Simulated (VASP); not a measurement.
Here is a VASP 6.6.1 calculation.

The input INCAR:

```
  PREC = Accurate
  ENCUT = 520
  EDIFF = 1E-6
  ISMEAR = -1
  SIGMA = 0.1
  LREAL = False
  LASPH = True
  NELM = 60
  ALGO = Normal
  ISIF = 2
  LWAVE = False
  LCHARG = False
  GGA = PE
  NBANDS = 19
```

KPOINTS

```
regular mesh
0
Gamma
  12 12 12
```

POSCAR

```
Cr
1.0
    0.0000000000      2.4800122290      2.4800122290
    2.4800122290      0.0000000000      2.4800122290
    2.4800122290      2.4800122290      0.0000000000
Cr
2
Direct
    0.1250000000      0.1250000000      0.1250000000
    0.8750000000      0.8750000000      0.8750000000
```

Potentials or basis: VASP PAW PBE potentials, release 64 (Cr_pv).

Launch:

```console
$ cat potpaw_PBE.64/Cr_pv/POTCAR > POTCAR
$ mpirun -np 1 vasp_std > vasp.out
```

Task: Predict the band gap on the k mesh.

Result: Zero (band 12 reaches 7.45 eV, above the bottom of band 13 at 6.86 eV).

Task: Predict the pressure.

Result: 10.5 GPa.

Caveat: the run has no spin polarisation. Spin polarisation is off, so any magnetic state and its effect on volume and gap are missing.

Run time: the PBE single point behind this (2 atoms in its input) took 32 s (wall time) on one MPI rank of Intel Xeon Platinum 8259CL (Skylake/Cascade Lake). The host was shared with other jobs.
